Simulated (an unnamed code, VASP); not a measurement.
## Ba2Tl5V3O12 in VASP and in the unnamed code

The input INCAR:

```
SYSTEM = Ba2Tl5V3O12
PREC = Accurate
ENCUT = 520
EDIFF = 1E-7
ISMEAR = -1
SIGMA = 0.05
LREAL = Auto
LASPH = .TRUE.
NELM = 150
ALGO = Normal
ISIF = 2
LWAVE = .FALSE.
LCHARG = .FALSE.
ISPIN = 2
MAGMOM = 0 0 2 2 2 0 0 0 0 0 0 0 0 0 0 0 0 0 0 0 0 0
LORBIT = 11
LMAXMIX = 4
GGA = PE
NBANDS = 119
KPAR = 4
```

Contents of KPOINTS:

```
regular mesh
0
G
  3 3 3
  0 0 0
```

POSCAR

```
Ba2Tl5V3O12
1.0
    8.2082129645      0.0000000000      0.0000000000
   -4.1041115154      7.1085279855      0.0000000000
    0.0000000000      0.0000000000      6.9671176272
Ba V Tl O
2 3 5 12
Direct
    0.0000000000      0.0000000000      0.2355200000
    0.0000000000      0.0000000000      0.7644800000
    0.5000000000      0.0000000000      0.0000000000
    0.0000000000      0.5000000000      0.0000000000
    0.5000000000      0.5000000000      0.0000000000
    0.5000000000      0.0000000000      0.5000000000
    0.0000000000      0.5000000000      0.5000000000
    0.5000000000      0.5000000000      0.5000000000
    0.3333300000      0.6666700000      0.2248900000
    0.6666700000      0.3333300000      0.7751100000
    0.3389000000      0.3433400000      0.8144400000
    0.6566600000      0.9955600000      0.8144400000
    0.0044400000      0.6611000000      0.8144400000
    0.3433400000      0.3389000000      0.1855600000
    0.9955600000      0.6566600000      0.1855600000
    0.6611000000      0.0044400000      0.1855600000
    0.6611000000      0.6566600000      0.1855600000
    0.3433400000      0.0044400000      0.1855600000
    0.9955600000      0.3389000000      0.1855600000
    0.6566600000      0.6611000000      0.8144400000
    0.0044400000      0.3433400000      0.8144400000
    0.3389000000      0.9955600000      0.8144400000
```

input.yaml

```yaml
crystal:
  lattice:
    - [8.2082129645, 0.0, 0.0]
    - [-4.1041115154, 7.1085279855, 0.0]
    - [0.0, 0.0, 6.9671176272]
  atoms:
    - { symbol: Ba, position: [0.0, 0.0, 0.23552] }
    - { symbol: Ba, position: [0.0, 0.0, 0.76448] }
    - { symbol: V, position: [0.5, 0.0, 0.0], spin: 2.0 }
    - { symbol: V, position: [0.0, 0.5, 0.0], spin: 2.0 }
    - { symbol: V, position: [0.5, 0.5, 0.0], spin: 2.0 }
    - { symbol: Tl, position: [0.5, 0.0, 0.5] }
    - { symbol: Tl, position: [0.0, 0.5, 0.5] }
    - { symbol: Tl, position: [0.5, 0.5, 0.5] }
    - { symbol: Tl, position: [0.33333, 0.66667, 0.22489] }
    - { symbol: Tl, position: [0.66667, 0.33333, 0.77511] }
    - { symbol: O, position: [0.3389, 0.34334, 0.81444] }
    - { symbol: O, position: [0.65666, 0.99556, 0.81444] }
    - { symbol: O, position: [0.00444, 0.6611, 0.81444] }
    - { symbol: O, position: [0.34334, 0.3389, 0.18556] }
    - { symbol: O, position: [0.99556, 0.65666, 0.18556] }
    - { symbol: O, position: [0.6611, 0.00444, 0.18556] }
    - { symbol: O, position: [0.6611, 0.65666, 0.18556] }
    - { symbol: O, position: [0.34334, 0.00444, 0.18556] }
    - { symbol: O, position: [0.99556, 0.3389, 0.18556] }
    - { symbol: O, position: [0.65666, 0.6611, 0.81444] }
    - { symbol: O, position: [0.00444, 0.34334, 0.81444] }
    - { symbol: O, position: [0.3389, 0.99556, 0.81444] }
kpoints:
  mp_grid: { grid: [3, 3, 3] }
scf:
  occupations: { method: fermi_dirac, width: 0.05 }
hamiltonian:
  xc: pbe
  pseudopotentials: { kind: all_electron, lapw: { basis_error: 0.003 } }
magnetization:
  spin_polarized: true
output:
  forces: true
  stress: true
  eigenvalues: true
```

Change from the starting cell: volume scaled by 1.02.

Alike in both runs: task single point; functional PBE; k mesh 3 × 3 × 3; occupations fermi-dirac, width 0.05 eV; collinear spin.

|  | VASP | unnamed code |
| --- | --- | --- |
| version | VASP 6.6.1 | unnamed code |
| potentials or method | VASP PAW PBE potentials, release 64 (Ba_sv, V_sv, Tl_d, O), cutoff 520 eV | all-electron LAPW, scalar-relativistic |

|  | VASP | unnamed code | unnamed code less VASP |
| --- | --- | --- | --- |
| gap on the k mesh at the Fermi level (eV) | none | none | - |
| pressure (GPa) | -1.1 | -1.5 | -0.49 |
| traceless stress, the component that is largest in VASP (GPa) | -0.29 | -0.22 | +0.066 |
| rms of the force components (eV/Å) | 0.085 | 0.107 | +0.0218 |
| net moment per atom (μB) | 0.00 | 0.00 | 0.000 |

Atom by atom the forces differ by 0.031 eV/Å (rms over components). A gap of «none» marks a metal or a gap that the smearing closes. The unnamed code ran all-electron here, and VASP with PAW potentials.

Spin-orbit coupling is off throughout. Noted on the unnamed code's run: the k mesh is thin for a metal, which can move the energy by tens of meV per atom.

Time and hardware:

|  | VASP | unnamed code |
| --- | --- | --- |
| wall time | not given | 11 min |
| run on | 4 cores (one MPI rank each) | 8 threads |
| processor | AMD EPYC 9R45 (Zen 5) | AMD EPYC 7571 |
| launch command | `mpirun -np 4 vasp_std > vasp.out` | `dft run input.yaml --threads 8 --pin off --max-ram 30720MiB --backend cpu --events-out ev --progress --plain --runs-dir out` |

Each run was timed once on a host shared with other jobs, which can slow it. A time includes anything else that the run computed. The unnamed code was a development build. These times show the scale of the cost.
